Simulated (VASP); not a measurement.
# SrTiO3 (Pm-3m) in VASP: notebook

Runs on SrTiO3. Level: PBE. Tasks: single point.

All numbers are computed with VASP 6.6.1; they aren't measurements. Logs are shortened: lines on timing, memory, paths and dates and some standing lists are left out, and cuts for length are marked.

## Step 1: The cell of the first run

It takes space group Pm-3m (No. 221, cubic). Conventional cell: a = 3.905 Å, b = 3.905 Å, c = 3.905 Å, α = 90.00°, β = 90.00°, γ = 90.00°. Sr (site symmetry m-3m) has 12 O at 2.76 Å and 8 Ti at 3.38 Å within 3.6 Å. Within 2.6 Å of Ti (site symmetry m-3m) lie 6 O at 1.95 Å. Within 2.6 Å of O (site symmetry 4/mmm) lie 2 Ti at 1.95 Å.

## Step 2: Single point, PBE

Contents of INCAR:

```
SYSTEM = SrTiO3
PREC = Accurate
ENCUT = 600
EDIFF = 1E-6
ISMEAR = 0
SIGMA = 0.02
LREAL = .False.
LASPH = .True.
NELM = 120
ALGO = Normal
ISIF = 2
LWAVE = .False.
LCHARG = .False.
GGA = PE
NBANDS = 28
GGA_COMPAT = .False.
```

Contents of KPOINTS:

```
regular mesh
0
Gamma
  4 4 4
  0 0 0
```

Contents of POSCAR:

```
SrTiO3
1.0
    3.9052800000      0.0000000000      0.0000000000
    0.0000000000      3.9052800000      0.0000000000
    0.0000000000      0.0000000000      3.9052800000
Sr Ti O
1 1 3
Direct
    0.5000000000      0.5000000000      0.5000000000
    0.0000000000      0.0000000000      0.0000000000
    0.5000000000      0.0000000000      0.0000000000
    0.0000000000      0.5000000000      0.0000000000
    0.0000000000      0.0000000000      0.5000000000
```

Potentials or basis: VASP PAW PBE potentials, release 64 (Sr_sv, Ti_sv, O).

Launch:

```bash
$ cat potpaw_PBE.64/Sr_sv/POTCAR potpaw_PBE.64/Ti_sv/POTCAR potpaw_PBE.64/O/POTCAR > POTCAR
$ mpirun -np 1 vasp_std > vasp.out
```

OUTCAR:

```text
SYSTEM = SrTiO3
   PREC = Accurate
   ENCUT = 600
   EDIFF = 1E-6
   ISMEAR = 0
   LREAL = .False.
   LASPH = .True.
   NELM = 120
   ISIF = 2
   GGA = PE

 ion  position               nearest neighbor table
   1  0.500  0.500  0.500-   3 2.76   4 2.76   5 2.76   3 2.76   4 2.76   3 2.76   5 2.76   3 2.76
                             4 2.76   5 2.76   4 2.76   5 2.76   2 3.38   2 3.38   2 3.38   2 3.38
   2  0.000  0.000  0.000-   3 1.95   4 1.95   5 1.95   5 1.95   4 1.95   3 1.95   1 3.38   1 3.38
                             1 3.38   1 3.38   1 3.38   1 3.38   1 3.38   1 3.38
   3  0.500  0.000  0.000-   2 1.95   2 1.95   1 2.76   1 2.76   1 2.76   1 2.76
   4  0.000  0.500  0.000-   2 1.95   2 1.95   1 2.76   1 2.76   1 2.76   1 2.76
   5  0.000  0.000  0.500-   2 1.95   2 1.95   1 2.76   1 2.76   1 2.76   1 2.76

  LATTYP: Found a simple cubic cell.
 ALAT       =     3.9052800000

  Lattice vectors:

 A1 = (   3.9052800000,   0.0000000000,   0.0000000000)
 A2 = (   0.0000000000,   3.9052800000,   0.0000000000)
 A3 = (   0.0000000000,   0.0000000000,   3.9052800000)

Analysis of symmetry for initial positions (statically):
=====================================================================
 Subroutine PRICEL returns:
 Original cell was already a primitive cell.

 Routine SETGRP: Setting up the symmetry group for a
 simple cubic supercell.

 Subroutine GETGRP returns: Found 48 space group operations
 (whereof 48 operations were pure point group operations)
 out of a pool of 48 trial point group operations.

The static configuration has the point symmetry O_h .

Analysis of symmetry for dynamics (positions and initial velocities):
=====================================================================
 Subroutine PRICEL returns:
 Original cell was already a primitive cell.

 Routine SETGRP: Setting up the symmetry group for a
 simple cubic supercell.

 Subroutine GETGRP returns: Found 48 space group operations
 (whereof 48 operations were pure point group operations)
 out of a pool of 48 trial point group operations.

The dynamic configuration has the point symmetry O_h .

 Subroutine INISYM returns: Found 48 space group operations
 (whereof 48 operations are pure point group operations),
 and found     1 'primitive' translations

----------------------------------------------------------------------------------------

                                     Primitive cell

  volume of cell :      59.5603

  direct lattice vectors                    reciprocal lattice vectors
     3.905280000  0.000000000  0.000000000     0.256063586  0.000000000  0.000000000
     0.000000000  3.905280000  0.000000000     0.000000000  0.256063586  0.000000000
     0.000000000  0.000000000  3.905280000     0.000000000  0.000000000  0.256063586

  length of vectors
     3.905280000  3.905280000  3.905280000     0.256063586  0.256063586  0.256063586

  position of ions in fractional coordinates (direct lattice)
     0.500000000  0.500000000  0.500000000
     0.000000000  0.000000000  0.000000000
     0.500000000  0.000000000  0.000000000
     0.000000000  0.500000000  0.000000000
     0.000000000  0.000000000  0.500000000

  ion indices of the primitive-cell ions
   primitive index   ion index
                 1           1
                 2           2
                 3           3
                 4           4
                 5           5

----------------------------------------------------------------------------------------

 KPOINTS: regular mesh

Automatic generation of k-mesh.
 Grid dimensions read from file:
 generate k-points for:    4    4    4

 Generating k-lattice:

  Cartesian coordinates                     Fractional coordinates (reciprocal lattice)
     0.064015896  0.000000000  0.000000000     0.250000000  0.000000000  0.000000000
     0.000000000  0.064015896  0.000000000     0.000000000  0.250000000  0.000000000
     0.000000000  0.000000000  0.064015896     0.000000000  0.000000000  0.250000000

  Length of vectors
     0.064015896  0.064015896  0.064015896

  Shift w.r.t. Gamma in fractional coordinates (k-lattice)
     0.000000000  0.000000000  0.000000000

 Subroutine IBZKPT returns following result:
 ===========================================

 Found     10 irreducible k-points:

 Following reciprocal coordinates:
            Coordinates               Weight
  0.000000  0.000000  0.000000      1.000000
  0.250000  0.000000  0.000000      6.000000
  0.500000  0.000000  0.000000      3.000000
  0.250000  0.250000  0.000000     12.000000
  0.500000  0.250000  0.000000     12.000000
  0.500000  0.500000  0.000000      3.000000
  0.250000  0.250000  0.250000      8.000000
  0.500000  0.250000  0.250000     12.000000
  0.500000  0.500000  0.250000      6.000000
  0.500000  0.500000  0.500000      1.000000
   k-points           NKPTS =     10   k-points in BZ     NKDIM =     10   number of bands    NBANDS=     28
   number of dos      NEDOS =    301   number of ions     NIONS =      5
   total plane-waves  NPLWV =  32768
   dimension x,y,z NGX =    32 NGY =   32 NGZ =   32
   dimension x,y,z NGXF=    64 NGYF=   64 NGZF=   64
   ions per type =               1   1   3
   NGX,Y,Z   is equivalent  to a cutoff of  13.62, 13.62, 13.62 a.u.
   NGXF,Y,Z  is equivalent  to a cutoff of  27.24, 27.24, 27.24 a.u.
 SYSTEM =  SrTiO3
   PREC   = accura    normal or accurate (medium, high low for compatibility)
   ISTART =      0    job   : 0-new  1-cont  2-samecut
   ICHARG =      2    charge: 1-file 2-atom 10-const
   ISPIN  =      1    spin polarized calculation?
   LNONCOLLINEAR =      F non collinear calculations
   LSORBIT =      F    spin-orbit coupling
   LASPH  =      T    aspherical Exc in radial PAW
   ENCUT  =  600.0 eV  44.10 Ry    6.64 a.u.   7.80  7.80  7.80*2*pi/ulx,y,z
   NELM   =    120;   NELMIN=  2; NELMDL= -5     # of ELM steps
   EDIFF  = 0.1E-05   stopping-criterion for ELM
   LREAL  =      F    real-space projection
   EDIFFG = 0.1E-04   stopping-criterion for IOM
   NSW    =      0    number of steps for IOM
   IBRION =     -1    ionic relax: 0-MD 1-quasi-New 2-CG
   NFREE  =      0    steps in history (QN), initial steepest desc. (CG)
   ISIF   =      2    stress and relaxation
   ISYM   =      2    0-nonsym 1-usesym 2-fastsym
   POTIM  = 0.5000    time-step for ionic-motion
   TEBEG  =    0.0;   TEEND  =   0.0 temperature during run
   PSTRESS=    0.0 pullay stress
   NELECT =      40.0000    total number of electrons
   NUPDOWN=      -1.0000    fix difference up-down
   EMIN   =  10.00;   EMAX   =-10.00  energy-range for DOS
   EFERMI =   0.00;   METHOD = LEGACY
   ISMEAR =     0;   SIGMA  =   0.02  broadening in eV -4-tet -1-fermi 0-gaus
   EFERMI_NEDOS =   21; number of points for ismear=-14 and -15
   IALGO  =     38    algorithm
   IMIX   =      4    mixing-type and parameters
     AMIX     =   0.40;   BMIX     =  1.00
     AMIX_MAG =   1.60;   BMIX_MAG =  1.00
  volume/ion in A,a.u.               =      11.91        80.39
  Fermi-wavevector in a.u.,A,eV,Ry     =   1.433648  2.709203 27.964703  2.055348
  Thomas-Fermi vector in A             =   2.553143
   LORBIT       =      0    0 simple, 1 ext, 2 COOP (PROOUT), +10 PAW based schemes
   GGA     = PE    functional components
   LHFCALC =     F    Hartree Fock is set to
   AEXX    =    0.0000 exact exchange contribution
   IVDW    =     0    specifies the selected vdW correction
   LEPSILON=     F    determine dielectric tensor
   LRPA    =     F    only Hartree local field effects (RPA)
 non-spin polarized calculation
 Gauss-broadening in eV      SIGMA  =   0.02
  energy-cutoff  :      600.00
  volume of cell :       59.56
 maximum number of plane-waves:      2008
 NGX is ok and might be reduce to    32

 number of electron      39.9999979 magnetization

 Free energy of the ion-electron system (eV)
  ---------------------------------------------------
  ext. energy  EPLUGINS =         0.00000000
  ---------------------------------------------------
  free energy    TOTEN  =       -40.06549622 eV

  energy without entropy =      -40.06549622  energy(sigma->0) =      -40.06549622

 E-fermi :   4.3040     XC(G=0): -11.2696

 val. band max:        4.1666803808   @ k =   0.5000   0.5000   0.5000
 cond. band min:       6.0037959012   @ k =   0.0000   0.0000   0.0000
 fundamental gap:      1.8371155204
 Fermi energy:         4.3040022210

 k-point     1 :       0.0000    0.0000    0.0000
  band No.  band energies     occupation
      1     -52.3249      2.00000
      2     -28.6261      2.00000
      3     -28.5700      2.00000
      4     -28.5700      2.00000
      5     -28.5700      2.00000
      6     -13.2616      2.00000
[... 20 lines left out ...]
     27       9.5671      0.00000
     28      10.3750      0.00000

 k-point     2 :       0.2500    0.0000    0.0000
  band No.  band energies     occupation
      1     -52.3242      2.00000
      2     -28.6901      2.00000
      3     -28.5685      2.00000
      4     -28.5685      2.00000
      5     -28.5295      2.00000
      6     -13.3327      2.00000
[... 20 lines left out ...]
     27      10.5071      0.00000
     28      11.7606      0.00000

 k-point     3 :       0.5000    0.0000    0.0000
  band No.  band energies     occupation
      1     -52.3234      2.00000
      2     -28.7359      2.00000
      3     -28.5671      2.00000
      4     -28.5671      2.00000
      5     -28.5067      2.00000
      6     -13.4864      2.00000
[... 20 lines left out ...]
     27      11.5877      0.00000
     28      12.1829      0.00000

 k-point     4 :       0.2500    0.2500    0.0000
  band No.  band energies     occupation
      1     -52.3234      2.00000
      2     -28.6842      2.00000
      3     -28.6044      2.00000
      4     -28.5671      2.00000
      5     -28.5235      2.00000
      6     -13.1869      2.00000
[... 144 lines left out ...]
     27      12.4708      0.00000
     28      12.4714      0.00000

 k-point     9 :       0.5000    0.5000    0.2500
  band No.  band energies     occupation
      1     -52.3212      2.00000
      2     -28.6369      2.00000
      3     -28.6369      2.00000
      4     -28.5999      2.00000
      5     -28.5743      2.00000
      6     -12.2842      2.00000
[... 20 lines left out ...]
     27      12.2139      0.00000
     28      12.6523      0.00000

 k-point    10 :       0.5000    0.5000    0.5000
  band No.  band energies     occupation
      1     -52.3204      2.00000
      2     -28.6351      2.00000
      3     -28.6351      2.00000
      4     -28.6351      2.00000
      5     -28.5652      2.00000
      6     -11.9217      2.00000
[... 20 lines left out ...]
     27      12.5244      0.00000
     28      12.5244      0.00000

------------------------ aborting loop because EDIFF is reached ----------------------------------------

  FORCE on cell =-STRESS in cart. coord.  units (eV):
  Direction    XX          YY          ZZ          XY          YZ          ZX
  --------------------------------------------------------------------------------------
  -------------------------------------------------------------------------------------
  Total        1.7862427      1.7862427      1.7862427      0.0000000     -0.0000000      0.0000000
  in kB       48.0501252     48.0501252     48.0501252      0.0000000     -0.0000000      0.0000000
  external PRESSURE =      48.0501252 kB  Pullay stress =       0.0000000 kB

 VOLUME and BASIS-vectors are now :
 -----------------------------------------------------------------------------
  energy-cutoff  :      600.00
  volume of cell :       59.56
      direct lattice vectors                 reciprocal lattice vectors
     3.905280000  0.000000000  0.000000000     0.256063586  0.000000000  0.000000000
     0.000000000  3.905280000  0.000000000     0.000000000  0.256063586  0.000000000
     0.000000000  0.000000000  3.905280000     0.000000000  0.000000000  0.256063586

 POSITION                                       TOTAL-FORCE (eV/Angst)
 -----------------------------------------------------------------------------------
      1.95264      1.95264      1.95264         0.000000      0.000000      0.000000
      0.00000      0.00000      0.00000         0.000000      0.000000      0.000000
      1.95264      0.00000      0.00000         0.000000      0.000000      0.000000
      0.00000      1.95264      0.00000         0.000000      0.000000      0.000000
      0.00000      0.00000      1.95264         0.000000      0.000000      0.000000
 -----------------------------------------------------------------------------------
    total drift:                                0.000000      0.000000     -0.000000

  FREE ENERGIE OF THE ION-ELECTRON SYSTEM (eV)
  ---------------------------------------------------
  free  energy   TOTEN  =       -40.0654962229 eV

  energy  without entropy=      -40.0654962229  energy(sigma->0) =      -40.06549622
```

It took 17 s on 1 thread of Intel Xeon (Emerald Rapids), shared host; peak memory 0.19 GiB.

Results:

| Item | Value |
| --- | --- |
| Free energy | -40.0655 eV |
| Pressure | 4.8 GPa |
| Band gap on the k mesh | 1.84 eV (least direct gap 2.19 eV) |

Levels at points of the mesh, in eV from the valence-band top:
| k point | band 18 | band 19 | band 20 | band 21 | band 22 | band 23 |
| --- | --- | --- | --- | --- | --- | --- |
| (0.00, 0.00, 0.00) | -0.36 | -0.36 | -0.36 | 1.84 | 1.84 | 1.84 |
| (0.50, 0.00, 0.00) | -1.99 | -0.73 | -0.73 | 2.01 | 3.76 | 3.76 |
| (0.50, 0.50, 0.00) | -1.57 | -1.57 | -0.09 | 3.77 | 3.77 | 4.22 |
| (0.50, 0.50, 0.50) | 0.00 | 0.00 | 0.00 | 4.44 | 4.44 | 4.44 |

Caveat: the cell stands under pressure. As with any semilocal functional, this PBE gap is likely too small.

## Step 3: Single point, PBE

Contents of INCAR:

```
PREC     = Accurate       # precision mode
ENCUT    = 600            # plane-wave cutoff, eV
EDIFF    = 1E-6           # SCF threshold, eV
ISMEAR   = 0              # smearing method
SIGMA    = 0.02           # smearing width, eV
LREAL    = F              # projectors in reciprocal space
LASPH    = T              # aspherical terms in the spheres
NELM     = 120            # most SCF steps
ALGO     = Normal         # electronic algorithm
ISIF     = 2              # what is computed and relaxed
LWAVE    = F              # write WAVECAR
LCHARG   = F              # write CHGCAR
GGA      = PE             # functional
NBANDS   = 28             # bands
GGA_COMPAT= F
```

Contents of KPOINTS:

```
regular mesh
0
Gamma
  6 6 6
```

POSCAR is that of step 2.

Potentials or basis: VASP PAW PBE potentials, release 64 (Sr_sv, Ti_sv, O).

Launch:

```bash
$ cat potpaw_PBE.64/Sr_sv/POTCAR potpaw_PBE.64/Ti_sv/POTCAR potpaw_PBE.64/O/POTCAR > POTCAR
$ mpirun -np 1 vasp_std > vasp.out
```

Run time: 37 s. Hardware: 1 thread of Intel Xeon (Emerald Rapids), shared host; peak memory 0.2 GiB.

The run converged. Its results:

```
Free energy            : -40.0832 eV
Pressure               : 4.7 GPa
Band gap on the k mesh : 1.86 eV (least direct gap 2.21 eV)
```

Levels at points of the mesh, in eV from the valence-band top:
```
           k point  band 18  band 19  band 20  band 21  band 22  band 23
(0.00, 0.00, 0.00)    -0.36    -0.36    -0.36     1.86     1.86     1.86
(0.50, 0.00, 0.00)    -1.99    -0.73    -0.73     2.03     3.78     3.78
(0.50, 0.50, 0.00)    -1.57    -1.57    -0.09     3.79     3.79     4.24
(0.50, 0.50, 0.50)     0.00     0.00     0.00     4.46     4.46     4.46
```

Caveat: the cell stands under pressure. A k mesh can miss the band edges.

## Step 4: Single point, PBE

Contents of INCAR:

```
ALGO = Normal ; EDIFF = 1E-6
ENCUT = 600 ; GGA = PE
GGA_COMPAT = False ; ISIF = 2
ISMEAR = 0 ; LASPH = True
LCHARG = False ; LREAL = False
LWAVE = False ; NBANDS = 28
NELM = 120 ; PREC = Accurate
SIGMA = 0.02
```

Contents of KPOINTS:

```
k-points
0
Gamma
  10 10 10
```

POSCAR is that of step 3.

Launch:

```bash
$ cat potpaw_PBE.64/Sr_sv/POTCAR potpaw_PBE.64/Ti_sv/POTCAR potpaw_PBE.64/O/POTCAR > POTCAR
$ mpirun -np 1 vasp_std > vasp.out
```

Wall time 84 s (1 thread of Intel Xeon (Emerald Rapids), shared host); peak memory 0.26 GiB.

The run converged. Its results:

```yaml
Free_energy: -40.0837 eV
Pressure: 4.8 GPa
Band_gap_on_the_k_mesh: 1.86 eV (least direct gap 2.21 eV)
```

Levels at points of the mesh, in eV from the valence-band top:
| k point | band 16 | band 17 | band 18 | band 19 | band 20 | band 21 | band 22 | band 23 | band 24 | band 25 |
| --- | --- | --- | --- | --- | --- | --- | --- | --- | --- | --- |
| (0.00, 0.00, 0.00) | -1.17 | -1.17 | -0.36 | -0.36 | -0.36 | 1.86 | 1.86 | 1.86 | 4.30 | 4.30 |
| (0.50, 0.00, 0.00) | -2.35 | -2.35 | -1.99 | -0.73 | -0.73 | 2.03 | 3.78 | 3.78 | 4.32 | 6.52 |
| (0.50, 0.50, 0.00) | -2.85 | -1.72 | -1.57 | -1.57 | -0.09 | 3.79 | 3.79 | 4.24 | 5.29 | 7.89 |
| (0.50, 0.50, 0.50) | -3.74 | -3.74 | 0.00 | 0.00 | 0.00 | 4.46 | 4.46 | 4.46 | 6.94 | 6.94 |

Caveat: the cell stands under pressure.

## Step 5: Single point, PBE

Contents of INCAR:

```
PREC     = Accurate       # precision mode
ENCUT    = 600            # plane-wave cutoff, eV
EDIFF    = 1E-6           # SCF threshold, eV
ISMEAR   = 0              # smearing method
SIGMA    = 0.02           # smearing width, eV
LREAL    = False          # projectors in reciprocal space
LASPH    = True           # aspherical terms in the spheres
NELM     = 120            # most SCF steps
ALGO     = Normal         # electronic algorithm
ISIF     = 2              # what is computed and relaxed
LWAVE    = False          # write WAVECAR
LCHARG   = False          # write CHGCAR
GGA      = PE             # functional
NBANDS   = 28             # bands
GGA_COMPAT= False
```

Contents of KPOINTS:

```
regular mesh
0
Gamma
  12 12 12
```

POSCAR is that of step 4.

Launch:

```bash
$ cat potpaw_PBE.64/Sr_sv/POTCAR potpaw_PBE.64/Ti_sv/POTCAR potpaw_PBE.64/O/POTCAR > POTCAR
$ mpirun -np 1 vasp_std > vasp.out
```

It took 1.9 min on 1 thread of Intel Xeon (Emerald Rapids), shared host; peak memory 0.3 GiB.

It converged, with:

| Quantity | Value |
| --- | --- |
| Free energy | -40.0837 eV |
| Pressure | 4.7 GPa |
| Band gap on the k mesh | 1.86 eV (least direct gap 2.21 eV) |

Levels at points of the mesh, in eV from the valence-band top:
```csv
k point,band 16,band 17,band 18,band 19,band 20,band 21,band 22,band 23,band 24,band 25
"(0.00, 0.00, 0.00)",-1.17,-1.17,-0.36,-0.36,-0.36,1.86,1.86,1.86,4.30,4.30
"(0.50, 0.00, 0.00)",-2.35,-2.35,-1.99,-0.73,-0.73,2.03,3.78,3.78,4.32,6.52
"(0.50, 0.50, 0.00)",-2.85,-1.72,-1.57,-1.57,-0.09,3.79,3.79,4.24,5.29,7.89
"(0.50, 0.50, 0.50)",-3.74,-3.74,0.00,0.00,0.00,4.46,4.46,4.46,6.94,6.94
```

Caveat: the cell stands under pressure.

## Step 6: Summary

```csv
k mesh,gap on the mesh (eV),pressure (GPa)
4 × 4 × 4,1.84,4.8
6 × 6 × 6,1.86,4.7
10 × 10 × 10,1.86,4.8
12 × 12 × 12,1.86,4.7
```

Alike in all rows: task single point; level PBE; potentials or basis VASP PAW PBE potentials, release 64 (Sr_sv, Ti_sv, O); no spin polarisation; cell as given; cutoff (eV) 600; smearing gaussian 0.02 eV.

Caveats: the cell stands under pressure.

Absolute energies hang on the potentials; compare differences alone.
